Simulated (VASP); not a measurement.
Crystal: Mg3Cd5O8.

```xyz
16
Lattice="-4.5183 4.5183 0.0000 -4.5183 0.0000 4.5183 0.0000 4.5183 4.5183" Properties=species:S:1:pos:R:3 pbc="T T T"
Mg    0.0000    0.0000    0.0000
Mg   -2.2591    2.2591    0.0000
Mg   -2.2591    0.0000    2.2591
Cd    0.0000    2.2591    2.2591
Cd   -4.5183    2.2591    2.2591
Cd   -2.2591    4.5183    2.2591
Cd   -2.2591    2.2591    4.5183
Cd   -4.5183    4.5183    4.5183
O    -6.7774    6.7774    6.7774
O    -4.5183    4.5183    6.7774
O    -4.5183    6.7774    4.5183
O    -6.7774    4.5183    4.5183
O    -2.2591    4.5183    4.5183
O    -4.5183    2.2591    4.5183
O    -4.5183    4.5183    2.2591
O    -2.2591    2.2591    2.2591
```

| Item | Value |
| --- | --- |
| Program | VASP 6.6.1 |
| Task | relaxation of cell and atoms |
| Functional | PBEsol |
| Potentials or basis | VASP PAW PBE potentials, release 64 (Mg, Cd, O) |
| Cutoff | 600 eV |
| k mesh | 4 × 4 × 4 |
| Occupations | gaussian, width 0.1 eV |
| Spin | no spin polarisation |

At the start: pressure 6.5 GPa; volume 11.53 Å³/atom.

**Question.** Where does the relaxation end?

**Answer.** Over 8 steps the energy falls by 71.6 meV/atom and the volume is 11.71 Å³/atom (+1.6 %); space group R-3m (No. 166, to 0.1 Å) before and after.

The path:
```
step  energy change (eV)  largest force (eV/Å)  pressure (GPa)  volume (Å³)
   1              0.0000                2.2155            6.47       184.48
   2             -0.8326                0.5339           -5.92       197.19
   3             -0.8367                0.6372           -5.22       196.25
   4             -1.1317                0.1279           -0.76       188.69
   5             -1.1385                0.0908            0.13       187.41
   6             -1.1429                0.0819            0.00       187.53
   7             -1.1446                0.0726           -0.13       187.66
   8             -1.1452                0.0405            0.12       187.37
```

Final structure:
```cif
data_structure
_symmetry_space_group_name_H-M 'P 1'
_symmetry_Int_Tables_number 1
_cell_length_a 6.3995
_cell_length_b 6.3995
_cell_length_c 6.4467
_cell_angle_alpha 60.242
_cell_angle_beta 60.242
_cell_angle_gamma 60.000
_cell_volume 187.37
loop_
_atom_site_label
_atom_site_type_symbol
_atom_site_fract_x
_atom_site_fract_y
_atom_site_fract_z
_atom_site_occupancy
Mg1 Mg 0.00000 0.00000 0.00000 1
Mg2 Mg 0.50000 0.00000 0.00000 1
Mg3 Mg 0.00000 0.50000 0.00000 1
Cd1 Cd 0.00000 0.00000 0.50000 1
Cd2 Cd 0.50000 0.50000 0.00000 1
Cd3 Cd 0.50000 0.00000 0.50000 1
Cd4 Cd 0.00000 0.50000 0.50000 1
Cd5 Cd 0.50000 0.50000 0.50000 1
O1 O 0.74998 0.74998 0.77249 1
O2 O 0.22756 0.74998 0.77249 1
O3 O 0.74998 0.22756 0.77249 1
O4 O 0.75993 0.75993 0.22021 1
O5 O 0.24007 0.24007 0.77979 1
O6 O 0.25002 0.77244 0.22751 1
O7 O 0.77244 0.25002 0.22751 1
O8 O 0.25002 0.25002 0.22751 1
```

Caveat: the PAW data sets were made with another functional, which shifts forces and pressure a little; the relaxation stopped at a loose force limit of 0.05 eV/Å, so its end isn't a converged minimum.

The PBEsol cell relaxation behind this (16 atoms in its input) took 37 min on one MPI rank of virtual AMD Turin. The command was `mpirun -np 1 vasp_std > vasp.out`. The host was shared with other jobs.
